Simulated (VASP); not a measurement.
# Al2O3 (R3m) in VASP: notebook, part 2 of 3

VASP 6.6.1. Earlier steps stand in the parts before.

### 3 Single point, LDA

This run uses another cell than the first one, of 8.70 Å³/atom.

Contents of INCAR:

```
SYSTEM = Al2O3
PREC = Accurate ; ENCUT = 600
EDIFF = 1E-6 ; ISMEAR = 0
SIGMA = 0.02 ; LREAL = .False.
LASPH = .True. ; NELM = 120
ALGO = Normal ; ISIF = 2
LWAVE = .False. ; LCHARG = .False.
NBANDS = 20 ; GGA_COMPAT = .False.
```

Contents of KPOINTS:

```
Automatic mesh
0
Gamma
  8 8 8
  0 0 0
```

Contents of POSCAR:

```
Al2O3
1.0
    1.4758289500      0.8520701333      5.7667140000
   -1.4758289500      0.8520701333      5.7667140000
    0.0000000000     -1.7041412500      5.7667140000
Al O
2 3
Direct
    0.8070610000      0.8070610000      0.8070610000
    0.3067400000      0.3067400000      0.3067400000
    0.9718270000      0.9718270000      0.9718270000
    0.4178760000      0.4178760000      0.4178760000
    0.1934950000      0.1934950000      0.1934950000
```

Potentials or basis: VASP PAW LDA potentials, release 64 (Al, O).

Launch:

```bash
$ cat potpaw_LDA.64/Al/POTCAR potpaw_LDA.64/O/POTCAR > POTCAR
$ mpirun -np 1 vasp_std > vasp.out
```

OUTCAR:

```text
SYSTEM = Al2O3
   PREC = Accurate
   ENCUT = 600
   EDIFF = 1E-6
   ISMEAR = 0
   LREAL = .False.
   LASPH = .True.
   NELM = 120
   ISIF = 2

 ion  position               nearest neighbor table
   1  0.807  0.807  0.807-   5 1.94   5 1.94   5 1.94   4 1.96   4 1.96   4 1.96   2 3.34   2 3.34
                             2 3.34   2 3.35   2 3.35   2 3.35
   2  0.307  0.307  0.307-   3 1.70   3 1.70   3 1.70   4 1.92   5 1.96   1 3.34   1 3.34   1 3.34
                             1 3.35   1 3.35   1 3.35
   3  0.972  0.972  0.972-   2 1.70   2 1.70   2 1.70
   4  0.418  0.418  0.418-   2 1.92   1 1.96   1 1.96   1 1.96
   5  0.193  0.193  0.193-   1 1.94   1 1.94   1 1.94   2 1.96

  LATTYP: Found a trigonal (rhomboedric) cell.
 ALAT       =     6.0132424664
 COS(alpha) =     0.8795283758

  Lattice vectors:

 A1 = (   1.4758289500,   0.8520701333,   5.7667140000)
 A2 = (  -1.4758289500,   0.8520701333,   5.7667140000)
 A3 = (   0.0000000000,  -1.7041412500,   5.7667140000)

Analysis of symmetry for initial positions (statically):
=====================================================================
 Subroutine PRICEL returns:
 Original cell was already a primitive cell.

 Routine SETGRP: Setting up the symmetry group for a
 trigonal (rhombohedral) supercell.

 Subroutine GETGRP returns: Found  6 space group operations
 (whereof  6 operations were pure point group operations)
 out of a pool of 12 trial point group operations.

The static configuration has the point symmetry C_3v.

Analysis of symmetry for dynamics (positions and initial velocities):
=====================================================================
 Subroutine PRICEL returns:
 Original cell was already a primitive cell.

 Routine SETGRP: Setting up the symmetry group for a
 trigonal (rhombohedral) supercell.

 Subroutine GETGRP returns: Found  6 space group operations
 (whereof  6 operations were pure point group operations)
 out of a pool of 12 trial point group operations.

The dynamic configuration has the point symmetry C_3v.

 Subroutine INISYM returns: Found  6 space group operations
 (whereof  6 operations are pure point group operations),
 and found     1 'primitive' translations

----------------------------------------------------------------------------------------

                                     Primitive cell

  volume of cell :      43.5102

  direct lattice vectors                    reciprocal lattice vectors
     1.475828950  0.852070133  5.766714000     0.338792649  0.195601977  0.057803005
    -1.475828950  0.852070133  5.766714000    -0.338792649  0.195601977  0.057803005
     0.000000000 -1.704141250  5.766714000     0.000000000 -0.391203954  0.057802972

  length of vectors
     6.013242466  6.013242466  6.013242699     0.395451362  0.395451362  0.395451283

  position of ions in fractional coordinates (direct lattice)
     0.807061000  0.807061000  0.807061000
     0.306740000  0.306740000  0.306740000
     0.971827000  0.971827000  0.971827000
     0.417876000  0.417876000  0.417876000
     0.193495000  0.193495000  0.193495000

  ion indices of the primitive-cell ions
   primitive index   ion index
                 1           1
                 2           2
                 3           3
                 4           4
                 5           5

[... 28 lines left out ...]
  0.000000  0.000000  0.000000      1.000000
  0.125000  0.000000  0.000000      6.000000
  0.250000  0.000000  0.000000      6.000000
  0.375000  0.000000  0.000000      6.000000
  0.500000  0.000000  0.000000      3.000000
  0.125000  0.125000  0.000000      6.000000
[... 16 lines left out ...]
  0.250000  0.125000  0.125000      6.000000
  0.375000  0.125000  0.125000      6.000000
 [... further k-points ...]
   k-points           NKPTS =     65   k-points in BZ     NKDIM =     65   number of bands    NBANDS=     20
   number of dos      NEDOS =    301   number of ions     NIONS =      5
   total plane-waves  NPLWV = 110592
   dimension x,y,z NGX =    48 NGY =   48 NGZ =   48
   dimension x,y,z NGXF=    96 NGYF=   96 NGZF=   96
   ions per type =               2   3
   NGX,Y,Z   is equivalent  to a cutoff of  13.27, 13.27, 13.27 a.u.
   NGXF,Y,Z  is equivalent  to a cutoff of  26.54, 26.54, 26.54 a.u.
 SYSTEM =  Al2O3
   PREC   = accura    normal or accurate (medium, high low for compatibility)
   ISTART =      0    job   : 0-new  1-cont  2-samecut
   ICHARG =      2    charge: 1-file 2-atom 10-const
   ISPIN  =      1    spin polarized calculation?
   LNONCOLLINEAR =      F non collinear calculations
   LSORBIT =      F    spin-orbit coupling
   LASPH  =      T    aspherical Exc in radial PAW
   ENCUT  =  600.0 eV  44.10 Ry    6.64 a.u.  12.01 12.01 12.01*2*pi/ulx,y,z
   NELM   =    120;   NELMIN=  2; NELMDL= -5     # of ELM steps
   EDIFF  = 0.1E-05   stopping-criterion for ELM
   LREAL  =      F    real-space projection
   EDIFFG = 0.1E-04   stopping-criterion for IOM
   NSW    =      0    number of steps for IOM
   IBRION =     -1    ionic relax: 0-MD 1-quasi-New 2-CG
   NFREE  =      0    steps in history (QN), initial steepest desc. (CG)
   ISIF   =      2    stress and relaxation
   ISYM   =      2    0-nonsym 1-usesym 2-fastsym
   POTIM  = 0.5000    time-step for ionic-motion
   TEBEG  =    0.0;   TEEND  =   0.0 temperature during run
   PSTRESS=    0.0 pullay stress
   NELECT =      24.0000    total number of electrons
   NUPDOWN=      -1.0000    fix difference up-down
   EMIN   =  10.00;   EMAX   =-10.00  energy-range for DOS
   EFERMI =   0.00;   METHOD = LEGACY
   ISMEAR =     0;   SIGMA  =   0.02  broadening in eV -4-tet -1-fermi 0-gaus
   EFERMI_NEDOS =   21; number of points for ismear=-14 and -15
   IALGO  =     38    algorithm
   IMIX   =      4    mixing-type and parameters
     AMIX     =   0.40;   BMIX     =  1.00
     AMIX_MAG =   1.60;   BMIX_MAG =  1.00
  volume/ion in A,a.u.               =       8.70        58.72
  Fermi-wavevector in a.u.,A,eV,Ry     =   1.342605  2.537155 24.525692  1.802588
  Thomas-Fermi vector in A             =   2.470745
   LORBIT       =      0    0 simple, 1 ext, 2 COOP (PROOUT), +10 PAW based schemes
   GGA     = CA    functional components
   LHFCALC =     F    Hartree Fock is set to
   AEXX    =    0.0000 exact exchange contribution
   IVDW    =     0    specifies the selected vdW correction
   LEPSILON=     F    determine dielectric tensor
   LRPA    =     F    only Hartree local field effects (RPA)
 non-spin polarized calculation
 Gauss-broadening in eV      SIGMA  =   0.02
  energy-cutoff  :      600.00
  volume of cell :       43.51
 maximum number of plane-waves:      1466
   NGX = 23   NGY = 23   NGZ = 23

 number of electron      24.0000000 magnetization

 Free energy of the ion-electron system (eV)
  ---------------------------------------------------
  ext. energy  EPLUGINS =         0.00000000
  ---------------------------------------------------
  free energy    TOTEN  =       -40.94065129 eV

  energy without entropy =      -40.94065129  energy(sigma->0) =      -40.94065129

 E-fermi :   6.5351     XC(G=0): -12.0001

 val. band max:        6.3886999109   @ k =   0.0000   0.0000   0.0000
 cond. band min:      10.9747364525   @ k =   0.0000   0.0000   0.0000
 fundamental gap:      4.5860365417
 Fermi energy:         6.5351351632

 k-point     1 :       0.0000    0.0000    0.0000
  band No.  band energies     occupation
      1     -13.5344      2.00000
      2     -11.6554      2.00000
      3     -10.3660      2.00000
      4       1.2227      2.00000
      5       1.6563      2.00000
      6       2.2891      2.00000
[... 541 lines left out ...]
     19      20.8841      0.00000
     20      20.9294      0.00000

 [... further k-points ...]

------------------------ aborting loop because EDIFF is reached ----------------------------------------

  FORCE on cell =-STRESS in cart. coord.  units (eV):
  Direction    XX          YY          ZZ          XY          YZ          ZX
  --------------------------------------------------------------------------------------
  -------------------------------------------------------------------------------------
  Total        2.3367162      2.3367174     -0.2775626      0.0000000      0.0000000      0.0000000
  in kB       86.0449423     86.0449866    -10.2206929      0.0000000      0.0000006      0.0000000
  external PRESSURE =      53.9564120 kB  Pullay stress =       0.0000000 kB

 VOLUME and BASIS-vectors are now :
 -----------------------------------------------------------------------------
  energy-cutoff  :      600.00
  volume of cell :       43.51
      direct lattice vectors                 reciprocal lattice vectors
     1.475828950  0.852070133  5.766714000     0.338792649  0.195601977  0.057803005
    -1.475828950  0.852070133  5.766714000    -0.338792649  0.195601977  0.057803005
     0.000000000 -1.704141250  5.766714000     0.000000000 -0.391203954  0.057802972

 POSITION                                       TOTAL-FORCE (eV/Angst)
 -----------------------------------------------------------------------------------
      0.00000     -0.00000     13.96227         0.000000      0.000000     -0.090687
      0.00000     -0.00000      5.30665         0.000000     -0.000000      0.041651
      0.00000     -0.00000     16.81275         0.000000      0.000000     -0.006212
      0.00000     -0.00000      7.22931         0.000000      0.000000     -0.120267
      0.00000     -0.00000      3.34749         0.000000     -0.000000      0.175516
 -----------------------------------------------------------------------------------
    total drift:                               -0.000000      0.000030     -0.000018

  FREE ENERGIE OF THE ION-ELECTRON SYSTEM (eV)
  ---------------------------------------------------
  free  energy   TOTEN  =       -40.9406512915 eV

  energy  without entropy=      -40.9406512915  energy(sigma->0) =      -40.94065129
```

OSZICAR:

```text
N       E                     dE             d eps       ncg     rms          rms(c)
DAV:   1     0.877303913229E+02    0.87730E+02   -0.13523E+04  2600   0.125E+03
DAV:   2    -0.408844358554E+02   -0.12861E+03   -0.12567E+03  3016   0.256E+02
DAV:   3    -0.458143955855E+02   -0.49300E+01   -0.49137E+01  3448   0.490E+01
DAV:   4    -0.458385046160E+02   -0.24109E-01   -0.24106E-01  3168   0.382E+00
DAV:   5    -0.458386705087E+02   -0.16589E-03   -0.16589E-03  3448   0.314E-01    0.132E+01
DAV:   6    -0.410822749953E+02    0.47564E+01   -0.14191E+01  3012   0.266E+01    0.502E+00
DAV:   7    -0.410003096470E+02    0.81965E-01   -0.43181E-01  3092   0.426E+00    0.239E+00
DAV:   8    -0.409493292717E+02    0.50980E-01   -0.33619E-02  3264   0.177E+00    0.848E-01
DAV:   9    -0.409405816459E+02    0.87476E-02   -0.84738E-03  3400   0.795E-01    0.165E-01
DAV:  10    -0.409406630464E+02   -0.81400E-04   -0.46947E-04  3024   0.163E-01    0.683E-02
DAV:  11    -0.409406508211E+02    0.12225E-04   -0.43799E-05  3436   0.641E-02    0.317E-02
DAV:  12    -0.409406513043E+02   -0.48323E-06   -0.11901E-05  3048   0.286E-02    0.716E-03
DAV:  13    -0.409406512915E+02    0.12844E-07   -0.12274E-06  2272   0.993E-03
   1 F= -.40940651E+02 E0= -.40940651E+02  d E =-.115196E-27
```

stdout:

```text
POSCAR found type information on POSCAR AlO
 POSCAR found :  2 types and       5 ions
 scaLAPACK will be used
 LDA part: xc-table for (Slater(with rela. corr.)+CA(PZ))
 , standard interpolation
 POSCAR, INCAR and KPOINTS ok, starting setup
 FFT: planning ... GRIDC
 FFT: planning ... GRID_SOFT
 FFT: planning ... GRID
 WAVECAR not read
 entering main loop
```

Wall time 5.4 min (1 thread of Intel Xeon 8481C, shared host); peak memory 0.27 GiB.

What came out:

| Item | Value |
| --- | --- |
| Free energy | -40.9407 eV |
| Pressure | 5.4 GPa |
| Largest force | 0.176 eV/Å |
| Band gap on the k mesh | 4.59 eV |

Forces in eV/Å, atoms in the order of the input:
```
Al   0.000  0.000 -0.091
Al   0.000  0.000  0.042
O    0.000  0.000 -0.006
O    0.000  0.000 -0.120
O    0.000  0.000  0.176
```

Levels at points of the mesh, in eV from the valence-band top:
| k point | band 10 | band 11 | band 12 | band 13 | band 14 | band 15 |
| --- | --- | --- | --- | --- | --- | --- |
| (0.00, 0.00, 0.00) | -0.98 | -0.98 | 0.00 | 4.59 | 7.79 | 8.01 |
| (0.50, 0.00, 0.00) | -2.45 | -1.18 | -1.01 | 6.85 | 8.22 | 9.72 |
| (0.50, 0.50, 0.00) | -2.50 | -1.45 | -1.29 | 6.67 | 8.19 | 9.32 |
| (0.50, 0.50, 0.50) | -1.85 | -1.04 | -1.04 | 5.95 | 6.78 | 7.72 |

Caveat: the stress differs along the axes, from -1 to 9 GPa.

[end of part 2 of 3]
